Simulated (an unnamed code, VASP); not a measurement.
Be: VASP beside the unnamed code

INCAR

```
PREC = Accurate ; ENCUT = 520
EDIFF = 1E-7 ; ISMEAR = 0
SIGMA = 0.1 ; LREAL = False
LASPH = True ; NELM = 100
ALGO = Normal ; ISIF = 2
LWAVE = False ; LCHARG = False
GGA = PS ; NBANDS = 18
```

KPOINTS

```
Automatic mesh
0
Gamma
  6 6 6
```

File POSCAR:

```
Be
1.0
    2.2699607757      3.6197095486      0.0000000000
    2.2699607757     -3.6197095486      0.0000000000
   -1.1349803878      0.0000000000     -4.2779457204
Be
8
Direct
    0.0709315869      0.5709315869      0.2837263475
    0.5709315869      0.5709315869      0.2837263475
    0.0709315869      0.0709315869      0.2837263475
    0.5709315869      0.0709315869      0.2837263475
    0.4290684131      0.9290684131      0.7162736525
    0.9290684131      0.9290684131      0.7162736525
    0.4290684131      0.4290684131      0.7162736525
    0.9290684131      0.4290684131      0.7162736525
```

Input for the unnamed code:

```yaml
crystal:
  lattice:
    - [2.2699607757, 3.6197095486, 0.0]
    - [2.2699607757, -3.6197095486, 0.0]
    - [-1.1349803878, 0.0, -4.2779457204]
  atoms:
    - { symbol: Be, position: [0.0709315869, 0.5709315869, 0.2837263475] }
    - { symbol: Be, position: [0.5709315869, 0.5709315869, 0.2837263475] }
    - { symbol: Be, position: [0.0709315869, 0.0709315869, 0.2837263475] }
    - { symbol: Be, position: [0.5709315869, 0.0709315869, 0.2837263475] }
    - { symbol: Be, position: [0.4290684131, 0.9290684131, 0.7162736525] }
    - { symbol: Be, position: [0.9290684131, 0.9290684131, 0.7162736525] }
    - { symbol: Be, position: [0.4290684131, 0.4290684131, 0.7162736525] }
    - { symbol: Be, position: [0.9290684131, 0.4290684131, 0.7162736525] }
basis:
  ecutwfc: 420
kpoints:
  mp_grid: { grid: [6, 6, 6] }
hamiltonian:
  xc: pbesol
scf:
  occupations: { method: gaussian, width: 0.1 }
output:
  forces: true
  stress: true
  eigenvalues: true
```

Alike in both runs: task single point; functional PBEsol; k mesh 6 × 6 × 6; occupations gaussian, width 0.1 eV; no spin polarisation.

|  | VASP | unnamed code |
| --- | --- | --- |
| version | VASP 6.6.1 | unnamed code |
| potentials or method | VASP PAW PBE potentials, release 64 (Be) | scalar-relativistic, plane waves, PAW |
| plane-wave cutoff (eV) | 520 | 420 |
| valence electrons in the cell | 16 | 16 |

|  | VASP | unnamed code | unnamed code less VASP |
| --- | --- | --- | --- |
| gap on the k mesh at the Fermi level (eV) | none | none | - |
| pressure (GPa) | 0.4 | 0.1 | -0.32 |
| traceless stress, the component that is largest in VASP (GPa) | -0.95 | -1.02 | -0.070 |
| rms of the force components (eV/Å) | 0.001 | 0.009 | +0.0076 |

VASP's potentials were made for PBE, not for PBEsol. Atom by atom the forces differ by 0.008 eV/Å (rms over components). A gap of «none» marks a metal or a gap that the smearing closes.
